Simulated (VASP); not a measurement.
Y3Al2N5, 10 atoms in the cell. Symmetry: I4/mmm, No. 139, tetragonal system. Conventional cell: a = 3.518 Å, b = 3.518 Å, c = 24.875 Å, α = 90.00°, β = 90.00°, γ = 90.00°. Y (site symmetry 4mm) has 6 N at 2.49 Å within 3.3 Å. Y (site symmetry 4/mmm) has 6 N at 2.49 Å within 3.3 Å. Al (site symmetry 4mm) has 6 N at 2.49 Å within 3.3 Å. Within 3.3 Å of N (site symmetry 4mm) lie 5 Y at 2.49 Å and 1 Al at 2.49 Å. N (site symmetry 4mm) has 4 Al at 2.49 Å and 2 Y at 2.49 Å within 3.3 Å. N (site symmetry 4/mmm) has 4 Y at 2.49 Å and 2 Al at 2.49 Å within 3.3 Å. 

- Program: VASP 6.6.1
- Task: single point
- Functional: PBE
- Potentials or basis: VASP PAW PBE potentials, release 64 (Y_sv, Al, N)
- Cutoff: 800 eV
- k mesh: 8 × 8 × 8
- Occupations: gaussian, width 0.1 eV
- Spin: no spin polarisation
- Dipole correction: no
- Second try: timeout
- Further INCAR settings: ALGO = Normal; EDIFF = 1e-06; NBANDS = 43

Potentials or basis: VASP PAW PBE potentials, release 64 (Y_sv, Al, N).

The run is started by

```bash
$ cat potpaw_PBE.64/Y_sv/POTCAR potpaw_PBE.64/Al/POTCAR potpaw_PBE.64/N/POTCAR > POTCAR
$ mpirun -np 8 vasp_std > vasp.out
```

Hardware: 8 MPI ranks on AMD EPYC 7R13 Processor (Zen 3), with other jobs on the host.

**Question.** Estimate the wall time of this run.

**Answer.** It took 33 min on 8 MPI ranks on AMD EPYC 7R13 Processor (Zen 3), on a shared host, peak memory 2.9 GiB a rank. Counts: scf iterations 16, k points 59.
